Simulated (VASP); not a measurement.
# AgI: single point with PBEsol

The system is AgI.

```xyz
4
Lattice="4.4963 0.0000 0.0000 -2.2482 3.8939 0.0000 0.0000 0.0000 7.3665" Properties=species:S:1:pos:R:3 pbc="T T T"
I     0.0000    2.5959    3.6832
I     2.2482    1.2980    0.0000
Ag    0.0000    2.5959    0.9576
Ag    2.2482    1.2980    4.6409
```

- Program: VASP 6.6.1
- Task: single point
- Functional: PBEsol
- Potentials or basis: VASP PAW PBE potentials, release 64 (I, Ag)
- Cutoff: 500 eV
- k mesh: 7 × 7 × 4
- Occupations: fermi-dirac, width 0.05 eV
- Spin: no spin polarisation
- Dipole correction: no
- Further INCAR settings: ALGO = Normal; EDIFF = 1e-06; NBANDS = 26

- Pressure: 1.5 GPa
- Largest force: 0.101 eV/Å
- Band gap on the k mesh: 1.24 eV

Forces in eV/Å, atoms in the order of the input:
```
I    0.000  0.000  0.101
I    0.000  0.000  0.101
Ag   0.000  0.000 -0.101
Ag   0.000  0.000 -0.101
```

Stress tensor (GPa, compression positive):
```
1.21 0.00 0.00
0.00 1.21 0.00
0.00 0.00 1.98
```

Levels at points of the mesh, in eV from the valence-band top:
```
           k point  band 16  band 17  band 18  band 19  band 20  band 21
(0.00, 0.00, 0.00)    -0.05     0.00     0.00     1.24     2.54     5.58
(0.00, 0.00, 0.50)    -0.44    -0.44    -0.44     2.59     2.59     5.56
```

Run time: 76 s on 1 thread of Intel Xeon 8259CL (shared host), peak memory 0.28 GiB.

Caveat: the PAW data sets were made with another functional, which shifts forces and pressure a little; spin-orbit coupling is left out, which moves the levels of the heavy elements.
